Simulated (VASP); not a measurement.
A run of VASP 6.6.1 is set up as follows.

File INCAR:

```
PREC     = Accurate       # precision mode
ENCUT    = 520            # plane-wave cutoff, eV
EDIFF    = 1E-7           # SCF threshold, eV
ISMEAR   = 0              # smearing method
SIGMA    = 0.1            # smearing width, eV
LREAL    = F              # projectors in reciprocal space
LASPH    = T              # aspherical terms in the spheres
NELM     = 80             # most SCF steps
ALGO     = Normal         # electronic algorithm
ISIF     = 2              # what is computed and relaxed
LWAVE    = F              # write WAVECAR
LCHARG   = T              # write CHGCAR
GGA      = PS             # functional
LELF     = T              # ELF
LVHAR    = T            
NBANDS   = 15             # bands
```

KPOINTS

```
regular mesh
0
Gamma
  16 16 8
```

The input POSCAR:

```
FeSi2
1.0
    2.5745090943      0.0000000000      0.0000000000
    0.0000000000      2.5745090943      0.0000000000
    0.0000000000      0.0000000000      4.9815829671
Fe Si
1 2
Direct
    0.0000000000      0.0000000000      0.0000000000
    0.5000000000      0.5000000000      0.2748586758
    0.5000000000      0.5000000000      0.7251413242
```

Potentials or basis: VASP PAW PBE potentials, release 64 (Fe, Si).

The run is started by

```sh
$ cat potpaw_PBE.64/Fe/POTCAR potpaw_PBE.64/Si/POTCAR > POTCAR
$ mpirun -np 1 vasp_std > vasp.out
```

(1) Estimate the pressure.

(2) Predict the largest force.

Results:

(1) 25.8 GPa.

(2) 0.040 eV/Å.

Caveat: the cell stands under pressure; the PAW data sets were made with another functional, which shifts forces and pressure a little; the run has no spin polarisation.

Cost: the PBEsol single point behind this (3 atoms in its input) took 3.2 min of wall time on one MPI rank of Intel Xeon 8259CL. The host was shared with other jobs.
